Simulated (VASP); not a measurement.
# Bi (R-3m) in VASP: a series of runs

Aim: see how the results for Bi move with the level of theory and the settings. Levels: PBE, r2SCAN. Tasks: single point.

Program: VASP 6.6.1. These are calculated values, not measurements. Logs are shortened: lines on timing, memory, paths and dates and some standing lists are left out, and cuts for length are marked.

### Step 1. The cell of the first run

Symmetry: R-3m, No. 166, trigonal system. Conventional cell: a = 4.546 Å, b = 4.546 Å, c = 11.862 Å, α = 90.00°, β = 90.00°, γ = 120.00°. Bi (site symmetry 3m) has 6 Bi at 3.07 to 3.53 Å within 4.0 Å.

### Step 2. Single point, PBE

Input file INCAR:

```
SYSTEM = Bi
ALGO     = Normal         ! electronic algorithm
EDIFF    = 1E-6           ! SCF threshold, eV
ENCUT    = 520            ! plane-wave cutoff, eV
GGA      = PE             ! functional
ISIF     = 2              ! what is computed and relaxed
ISMEAR   = -1             ! smearing method
LASPH    = .TRUE.         ! aspherical terms in the spheres
LCHARG   = .TRUE.         ! write CHGCAR
LELF     = .TRUE.         ! ELF
LREAL    = .FALSE.        ! projectors in reciprocal space
LVHAR    = .TRUE.       
LWAVE    = .FALSE.        ! write WAVECAR
NBANDS   = 22             ! bands
NELM     = 100            ! most SCF steps
PREC     = Accurate       ! precision mode
SIGMA    = 0.03           ! smearing width, eV
```

Input file KPOINTS:

```
k-points
0
G
  11 11 11
  0 0 0
```

Input file POSCAR:

```
Bi
1.0
    2.2729996784      1.3123169762      3.9540000000
   -2.2729996784      1.3123169762      3.9540000000
    0.0000000000     -2.6246339523      3.9540000000
Bi
2
Direct
    0.2338900000      0.2338900000      0.2338900000
    0.7661100000      0.7661100000      0.7661100000
```

Potentials or basis: VASP PAW PBE potentials, release 64 (Bi_d).

On the command line:

```bash
$ cat potpaw_PBE.64/Bi_d/POTCAR > POTCAR
$ mpirun -np 1 vasp_std > vasp.out
```

OUTCAR:

```text
SYSTEM = Bi
   EDIFF = 1E-6
   ENCUT = 520
   GGA = PE
   ISIF = 2
   ISMEAR = -1
   LASPH = .TRUE.
   LREAL = .FALSE.
   NELM = 100
   PREC = Accurate

 ion  position               nearest neighbor table
   1  0.234  0.234  0.234-   2 3.07   2 3.07   2 3.07   2 3.53   2 3.53   2 3.53
   2  0.766  0.766  0.766-   1 3.07   1 3.07   1 3.07   1 3.53   1 3.53   1 3.53

  LATTYP: Found a trigonal (rhomboedric) cell.
 ALAT       =     4.7458212550
 COS(alpha) =     0.5412184017

  Lattice vectors:

 A1 = (   2.2729996784,   1.3123169762,   3.9540000000)
 A2 = (  -2.2729996784,   1.3123169762,   3.9540000000)
 A3 = (   0.0000000000,  -2.6246339523,   3.9540000000)

Analysis of symmetry for initial positions (statically):
=====================================================================
 Subroutine PRICEL returns:
 Original cell was already a primitive cell.

 Routine SETGRP: Setting up the symmetry group for a
 trigonal (rhombohedral) supercell.

 Subroutine GETGRP returns: Found 12 space group operations
 (whereof 12 operations were pure point group operations)
 out of a pool of 12 trial point group operations.

The static configuration has the point symmetry D_3d.

Analysis of symmetry for dynamics (positions and initial velocities):
=====================================================================
 Subroutine PRICEL returns:
 Original cell was already a primitive cell.

 Routine SETGRP: Setting up the symmetry group for a
 trigonal (rhombohedral) supercell.

 Subroutine GETGRP returns: Found 12 space group operations
 (whereof 12 operations were pure point group operations)
 out of a pool of 12 trial point group operations.

The dynamic configuration has the point symmetry D_3d.

 Subroutine INISYM returns: Found 12 space group operations
 (whereof 12 operations are pure point group operations),
 and found     1 'primitive' translations

----------------------------------------------------------------------------------------

                                     Primitive cell

  volume of cell :      70.7662

  direct lattice vectors                    reciprocal lattice vectors
     2.272999678  1.312316976  3.954000000     0.219973634  0.127001837  0.084302816
    -2.272999678  1.312316976  3.954000000    -0.219973634  0.127001837  0.084302816
     0.000000000 -2.624633952  3.954000000     0.000000000 -0.254003674  0.084302816

  length of vectors
     4.745821255  4.745821255  4.745821255     0.267628158  0.267628158  0.267628158

  position of ions in fractional coordinates (direct lattice)
     0.233890000  0.233890000  0.233890000
     0.766110000  0.766110000  0.766110000

  ion indices of the primitive-cell ions
   primitive index   ion index
                 1           1
                 2           2

----------------------------------------------------------------------------------------

 KPOINTS: k-points

Automatic generation of k-mesh.
 Grid dimensions read from file:
 generate k-points for:   11   11   11

 Generating k-lattice:

  Cartesian coordinates                     Fractional coordinates (reciprocal lattice)
     0.019997603  0.011545622  0.007663892     0.090909091  0.000000000  0.000000000
    -0.019997603  0.011545622  0.007663892     0.000000000  0.090909091  0.000000000
     0.000000000 -0.023091243  0.007663892     0.000000000  0.000000000  0.090909091

  Length of vectors
     0.024329833  0.024329833  0.024329833

  Shift w.r.t. Gamma in fractional coordinates (k-lattice)
     0.000000000  0.000000000  0.000000000

 Subroutine IBZKPT returns following result:
 ===========================================

 Found    146 irreducible k-points:

 Following reciprocal coordinates:
            Coordinates               Weight
  0.000000  0.000000  0.000000      1.000000
  0.090909 -0.000000 -0.000000      6.000000
  0.181818  0.000000 -0.000000      6.000000
  0.272727 -0.000000  0.000000      6.000000
  0.363636  0.000000 -0.000000      6.000000
  0.454545  0.000000 -0.000000      6.000000
[... 16 lines left out ...]
 -0.272727  0.181818  0.000000     12.000000
 -0.181818  0.181818  0.000000      6.000000
 [... further k-points ...]
   k-points           NKPTS =    146   k-points in BZ     NKDIM =    146   number of bands    NBANDS=     22
   number of dos      NEDOS =    301   number of ions     NIONS =      2
   total plane-waves  NPLWV =  46656
   dimension x,y,z NGX =    36 NGY =   36 NGZ =   36
   dimension x,y,z NGXF=    72 NGYF=   72 NGZF=   72
   ions per type =               2
   NGX,Y,Z   is equivalent  to a cutoff of  12.61, 12.61, 12.61 a.u.
   NGXF,Y,Z  is equivalent  to a cutoff of  25.22, 25.22, 25.22 a.u.
 SYSTEM =  Bi
   PREC   = accura    normal or accurate (medium, high low for compatibility)
   ISTART =      0    job   : 0-new  1-cont  2-samecut
   ICHARG =      2    charge: 1-file 2-atom 10-const
   ISPIN  =      1    spin polarized calculation?
   LNONCOLLINEAR =      F non collinear calculations
   LSORBIT =      F    spin-orbit coupling
   LASPH  =      T    aspherical Exc in radial PAW
   ENCUT  =  520.0 eV  38.22 Ry    6.18 a.u.   8.82  8.82  8.82*2*pi/ulx,y,z
   NELM   =    100;   NELMIN=  2; NELMDL= -5     # of ELM steps
   EDIFF  = 0.1E-05   stopping-criterion for ELM
   LREAL  =      F    real-space projection
   EDIFFG = 0.1E-04   stopping-criterion for IOM
   NSW    =      0    number of steps for IOM
   IBRION =     -1    ionic relax: 0-MD 1-quasi-New 2-CG
   NFREE  =      0    steps in history (QN), initial steepest desc. (CG)
   ISIF   =      2    stress and relaxation
   ISYM   =      2    0-nonsym 1-usesym 2-fastsym
   POTIM  = 0.5000    time-step for ionic-motion
   TEBEG  =    0.0;   TEEND  =   0.0 temperature during run
   PSTRESS=    0.0 pullay stress
   NELECT =      30.0000    total number of electrons
   NUPDOWN=      -1.0000    fix difference up-down
   EMIN   =  10.00;   EMAX   =-10.00  energy-range for DOS
   EFERMI =   0.00;   METHOD = LEGACY
   ISMEAR =    -1;   SIGMA  =   0.03  broadening in eV -4-tet -1-fermi 0-gaus
   EFERMI_NEDOS =   21; number of points for ismear=-14 and -15
   IALGO  =     38    algorithm
   IMIX   =      4    mixing-type and parameters
     AMIX     =   0.40;   BMIX     =  1.00
     AMIX_MAG =   1.60;   BMIX_MAG =  1.00
  volume/ion in A,a.u.               =      35.38       238.78
  Fermi-wavevector in a.u.,A,eV,Ry     =   1.229815  2.324014 20.578074  1.512446
  Thomas-Fermi vector in A             =   2.364688
   LORBIT       =      0    0 simple, 1 ext, 2 COOP (PROOUT), +10 PAW based schemes
   GGA     = PE    functional components
   LHFCALC =     F    Hartree Fock is set to
   AEXX    =    0.0000 exact exchange contribution
   IVDW    =     0    specifies the selected vdW correction
   LEPSILON=     F    determine dielectric tensor
   LRPA    =     F    only Hartree local field effects (RPA)
 non-spin polarized calculation
  energy-cutoff  :      520.00
  volume of cell :       70.77
 maximum number of plane-waves:      1940
   NGX = 17   NGY = 17   NGZ = 17

 number of electron      30.0000004 magnetization

 Free energy of the ion-electron system (eV)
  ---------------------------------------------------
  ext. energy  EPLUGINS =         0.00000000
  ---------------------------------------------------
  free energy    TOTEN  =        -7.76048056 eV

  energy without entropy =       -7.75986182  energy(sigma->0) =       -7.76017119

 E-fermi :   6.2513     XC(G=0):  -9.5036

 val. band max:        6.2395588466   @ k =   0.3636   0.1818   0.1818
 cond. band min:       6.4136534046   @ k =   0.4545   0.0909   0.0909
 fundamental gap:      0.1740945580
 Fermi energy:         6.2512980903

 k-point     1 :       0.0000    0.0000    0.0000
  band No.  band energies     occupation
      1     -16.6476      2.00000
      2     -16.6476      2.00000
      3     -16.4989      2.00000
      4     -16.4989      2.00000
      5     -16.4823      2.00000
      6     -16.3169      2.00000
[... 14 lines left out ...]
     21      12.0693      0.00000
     22      12.3501      0.00000

 k-point     2 :       0.0909   -0.0000   -0.0000
  band No.  band energies     occupation
      1     -16.6418      2.00000
      2     -16.6400      2.00000
      3     -16.4963      2.00000
      4     -16.4943      2.00000
      5     -16.4784      2.00000
      6     -16.3206      2.00000
[... 14 lines left out ...]
     21      12.1404      0.00000
     22      13.0408      0.00000

 k-point     3 :       0.1818    0.0000   -0.0000
  band No.  band energies     occupation
      1     -16.6251      2.00000
      2     -16.6180      2.00000
      3     -16.4893      2.00000
      4     -16.4811      2.00000
      5     -16.4663      2.00000
      6     -16.3327      2.00000
[... 14 lines left out ...]
     21      12.4882      0.00000
     22      14.4274      0.00000

 k-point     4 :       0.2727   -0.0000    0.0000
  band No.  band energies     occupation
      1     -16.6006      2.00000
      2     -16.5833      2.00000
      3     -16.4803      2.00000
      4     -16.4609      2.00000
      5     -16.4466      2.00000
      6     -16.3541      2.00000
[... 14 lines left out ...]
     21      13.1699      0.00000
     22      15.9860      0.00000

 k-point     5 :       0.3636    0.0000   -0.0000
  band No.  band energies     occupation
      1     -16.5741      2.00000
      2     -16.5396      2.00000
      3     -16.4715      2.00000
      4     -16.4367      2.00000
      5     -16.4233      2.00000
      6     -16.3821      2.00000
[... 417 lines left out ...]
 k-point    22 :      -0.3636    0.1818    0.0000
  band No.  band energies     occupation
      1     -16.5846      2.00000
      2     -16.4673      2.00000
      3     -16.4573      2.00000
      4     -16.4504      2.00000
      5     -16.4185      2.00000
      6     -16.3915      2.00000
[... 14 lines left out ...]
     21      14.0626      0.00000
     22      16.3831      0.00000

 k-point    23 :      -0.2727    0.1818    0.0000
  band No.  band energies     occupation
      1     -16.6015      2.00000
      2     -16.5033      2.00000
      3     -16.4679      2.00000
      4     -16.4507      2.00000
      5     -16.4116      2.00000
      6     -16.3953      2.00000
[... 14 lines left out ...]
     21      15.0303      0.00000
     22      15.7948      0.00000

 k-point    24 :      -0.1818    0.1818    0.0000
  band No.  band energies     occupation
      1     -16.6170      2.00000
      2     -16.5480      2.00000
      3     -16.4774      2.00000
      4     -16.4670      2.00000
      5     -16.4237      2.00000
      6     -16.3779      2.00000
[... 14 lines left out ...]
     21      14.2369      0.00000
     22      14.7039      0.00000

 [... further k-points ...]

------------------------ aborting loop because EDIFF is reached ----------------------------------------

  FORCE on cell =-STRESS in cart. coord.  units (eV):
  Direction    XX          YY          ZZ          XY          YZ          ZX
  --------------------------------------------------------------------------------------
  -------------------------------------------------------------------------------------
  Total        0.7498106      0.7498106      0.8019543      0.0000000      0.0000000      0.0000000
  in kB       16.9760285     16.9760285     18.1565855      0.0000000      0.0000000      0.0000000
  external PRESSURE =      17.3695475 kB  Pullay stress =       0.0000000 kB

 VOLUME and BASIS-vectors are now :
 -----------------------------------------------------------------------------
  energy-cutoff  :      520.00
  volume of cell :       70.77
      direct lattice vectors                 reciprocal lattice vectors
     2.272999678  1.312316976  3.954000000     0.219973634  0.127001837  0.084302816
    -2.272999678  1.312316976  3.954000000    -0.219973634  0.127001837  0.084302816
     0.000000000 -2.624633952  3.954000000     0.000000000 -0.254003674  0.084302816

 POSITION                                       TOTAL-FORCE (eV/Angst)
 -----------------------------------------------------------------------------------
      0.00000      0.00000      2.77440         0.000000      0.000000      0.197876
      0.00000      0.00000      9.08760         0.000000     -0.000000     -0.197876
 -----------------------------------------------------------------------------------
    total drift:                                0.000000     -0.000000      0.000000

  FREE ENERGIE OF THE ION-ELECTRON SYSTEM (eV)
  ---------------------------------------------------
  free  energy   TOTEN  =        -7.7604805552 eV

  energy  without entropy=       -7.7598618164  energy(sigma->0) =       -7.76017119
```

Wall time 2.4 min (1 thread of Intel Xeon Platinum 8488C (Sapphire Rapids), shared host); peak memory 0.32 GiB.

Results:

| Quantity | Value |
| --- | --- |
| Free energy | -7.7605 eV |
| Pressure | 1.7 GPa |
| Largest force | 0.198 eV/Å |
| Band gap on the k mesh | zero (bands 15 and 16 overlap by 0.05 eV) |

Forces on the atoms (eV/Å):
```
Bi   0.000  0.000  0.198
Bi   0.000  0.000 -0.198
```

Stress tensor (GPa, compression positive):
```
1.70 0.00 0.00
0.00 1.70 0.00
0.00 0.00 1.82
```

Caveat: spin-orbit coupling is left out, which moves the levels of the heavy elements.

### Step 3. Single point, r2SCAN (36.80 Å³/atom)

This run uses another cell than the first one, of 36.80 Å³/atom.

Input file POSCAR:

```
Bi
1.0
    2.3029109990      1.3295862852      4.0060322827
   -2.3029109990      1.3295862852      4.0060322827
    0.0000000000     -2.6591725704      4.0060322827
Bi
2
Direct
    0.2338900000      0.2338900000      0.2338900000
    0.7661100000      0.7661100000      0.7661100000
```

Input file INCAR.step1:

```
PREC = Accurate
ENCUT = 550
ISMEAR = -1
SIGMA = 0.03
LREAL = F
LASPH = T
NELM = 120
NBANDS = 22
GGA = PE
ALGO = Normal
EDIFF = 1E-5
LWAVE = T
LCHARG = F
GGA_COMPAT = F
```

Input file INCAR.step2:

```
PREC = Accurate
ENCUT = 550
EDIFF = 1E-6
ISMEAR = -1
SIGMA = 0.03
LREAL = F
LASPH = T
NELM = 120
ALGO = Normal
ISIF = 2
LWAVE = F
LCHARG = F
METAGGA = R2SCAN
LMIXTAU = T
NBANDS = 22
ISTART = 1
GGA_COMPAT = F
```

Input file KPOINTS:

```
Automatic mesh
0
Gamma
  11 11 11
```

Potentials or basis: VASP PAW PBE potentials, release 64 (Bi_d).

On the command line:

```bash
$ cat potpaw_PBE.64/Bi_d/POTCAR > POTCAR
$ cp INCAR.step1 INCAR
$ mpirun -np 1 vasp_std > vasp.out
$ cp INCAR.step2 INCAR
$ mpirun -np 1 vasp_std > vasp.out
```

It took 22 min on 1 thread of Oxide Virtual Turin-like, shared host; peak memory 0.36 GiB.

The run converged. Its results:

```yaml
Free_energy: -116.9941 eV
Pressure: -1.0 GPa
Largest_force: 0.161 eV/Å
Band_gap_on_the_k_mesh: zero (bands 15 and 16 overlap by 0.01 eV)
```

Forces on the atoms (eV/Å):
```
Bi   0.000  0.000 -0.161
Bi   0.000  0.000  0.161
```

Stress tensor (GPa, compression positive):
```
-1.27  0.00  0.00
 0.00 -1.27  0.00
 0.00  0.00 -0.41
```

Levels at points of the mesh, in eV from the Fermi level:
| k point | band 11 | band 12 | band 13 | band 14 | band 15 | band 16 | band 17 | band 18 | band 19 | band 20 |
| --- | --- | --- | --- | --- | --- | --- | --- | --- | --- | --- |
| (0.00, 0.00, 0.00) | -13.40 | -7.80 | -1.53 | -1.31 | -1.31 | 2.52 | 2.98 | 2.98 | 6.08 | 6.20 |

Caveat: the PAW data sets were made with another functional, which shifts forces and pressure a little; spin-orbit coupling is left out, which moves the levels of the heavy elements.

The gap in the log of VASP goes by the Fermi energy; the results here count the filled bands.